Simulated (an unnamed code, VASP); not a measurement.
One calculation of Al2Cu, two programs

```xyz
3
Lattice="3.9654 0.0000 0.0000 0.0000 3.9654 0.0000 0.0000 0.0000 2.8941" Properties=species:S:1:pos:R:3 pbc="T T T"
Al    1.9827    0.0000    1.4470
Al    0.0000    1.9827    1.4470
Cu    0.0000    0.0000    0.0000
```

Change from the starting cell: strain -0.030 along x and y, +0.015 along z, atoms carried along.

Alike in both runs: task single point; functional r2SCAN; k mesh 12 × 12 × 16; occupations gaussian, width 0.15 eV; no spin polarisation.

|  | VASP | unnamed code |
| --- | --- | --- |
| version | VASP 6.6.1 | unnamed code |
| potentials or method | VASP PAW PBE potentials, release 64 (Al, Cu) | scalar-relativistic, plane waves, PAW |
| plane-wave cutoff (eV) | 520 | 500 |
| valence electrons in the cell | 17 | 25 |

```tsv
	VASP	unnamed code	unnamed code less VASP
gap on the k mesh at the Fermi level (eV)	none	none	-
pressure (GPa)	5.2	5.4	+0.24
traceless stress, the component that is largest in VASP (GPa)	-3.60	-3.63	-0.031
```

VASP's potentials were made for PBE, not for r2SCAN. A gap of «none» marks a metal or a gap that the smearing closes. The functional is the same, so the differences come from potentials, cutoffs and numerics. VASP's potentials hold 17 valence electrons a cell and the unnamed code's 25, so a difference there can come from the potentials and not from the codes.

Time and hardware:

- unnamed code: 3.4 s of wall time on 2 threads of an AMD EPYC 9R45 (Zen 5), started by `dft run input.yaml --threads 2 --pin off --max-ram 5120MiB --backend cpu --events-out ev --progress --plain --runs-dir out`.

Each run was timed once on a host shared with other jobs, which can slow it. A run may also have computed things that aren't shown. The unnamed code was a development build. These times show the scale of the cost.
